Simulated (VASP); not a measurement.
BaC3, 8 atoms in the cell. Symmetry: P6_3/mmc, No. 194, hexagonal system. The conventional cell has a = 5.541 Å, b = 5.541 Å, c = 6.270 Å, α = 90.00°, β = 90.00°, γ = 120.00°. Ba (site symmetry -6m2) has 15 C at 2.88 to 4.02 Å within 4.1 Å. Within 1.9 Å of C (site symmetry mm2) lie 2 C at 1.42 Å. 

```yaml
Program: VASP 6.6.1
Task: relaxation of cell and atoms
Functional: PBE
Potentials_or_basis: VASP PAW PBE potentials, release 64 (Ba_sv, C)
Cutoff: 600 eV
k_mesh: 6 × 6 × 6
Occupations: gaussian, width 0.02 eV
Spin: no spin polarisation
Dipole_correction: no
Further_INCAR_settings: ALGO = Normal; EDIFF = 1e-06; IBRION = 2; EDIFFG = -0.01; NSW = 100; ISIF = 3
```

Potentials or basis: VASP PAW PBE potentials, release 64 (Ba_sv, C).

Launch:

```sh
$ cat potpaw_PBE.64/Ba_sv/POTCAR potpaw_PBE.64/C/POTCAR > POTCAR
$ mpirun -np 1 vasp_std > vasp.out
```

Hardware: 1 thread of Intel(R) Xeon(R) 6975P-C (Granite Rapids) (shared host).

Problem. How long does it take, and how much memory?

Solution. Wall time 11 min on 1 thread of Intel(R) Xeon(R) 6975P-C (Granite Rapids), on a shared host, peak memory 0.44 GiB. Counts: scf iterations 82, k points 28, ion steps 13.
